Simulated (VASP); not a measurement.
Here is a VASP 6.6.1 calculation.

INCAR

```
SYSTEM = NiO2
ALGO = Normal
EDIFF = 1E-6
ENCUT = 700
GGA = CA
GGA_COMPAT = .False.
ISIF = 2
ISMEAR = 0
LASPH = .True.
LCHARG = .True.
LELF = .True.
LREAL = .False.
LVHAR = .True.
LWAVE = .False.
NBANDS = 22
NELM = 120
PREC = Accurate
SIGMA = 0.05
```

File KPOINTS:

```
k-points
0
Gamma
  12 12 6
  0 0 0
```

POSCAR

```
NiO2
1.0
    2.7239885620      0.0000000000      0.0000000000
   -1.3619942810      2.3590432943      0.0000000000
    0.0000000000      0.0000000000      4.3267834318
Ni O
1 2
Direct
    0.0000000000      0.0000000000      0.5000000000
    0.6666666667      0.3333333333      0.6948483030
    0.3333333333      0.6666666667      0.3051516970
```

Potentials or basis: VASP PAW LDA potentials, release 64 (Ni_sv_GW, O).

Run with:

```bash
$ cat potpaw_LDA.64/Ni_sv_GW/POTCAR potpaw_LDA.64/O/POTCAR > POTCAR
$ mpirun -np 1 vasp_std > vasp.out
```

(1) What does it give for the band gap on the k mesh?

(2) What does it give for the largest force?

(3) Estimate the pressure.

Results:

(1) 0.90 eV (least direct gap 1.38 eV).

(2) 2.330 eV/Å.

(3) 24.6 GPa.

Caveat: the stress differs along the axes, from 21 to 27 GPa; the run has no spin polarisation; forces of over 1 eV/Å act on the atoms, so gaps and moduli don't describe the material at rest.

Time and hardware: the LDA single point behind this (3 atoms in its input) took 74 s (wall time) on one MPI rank of Intel Xeon Platinum 8259CL (Skylake/Cascade Lake). The host was shared with other jobs, which can slow a run.
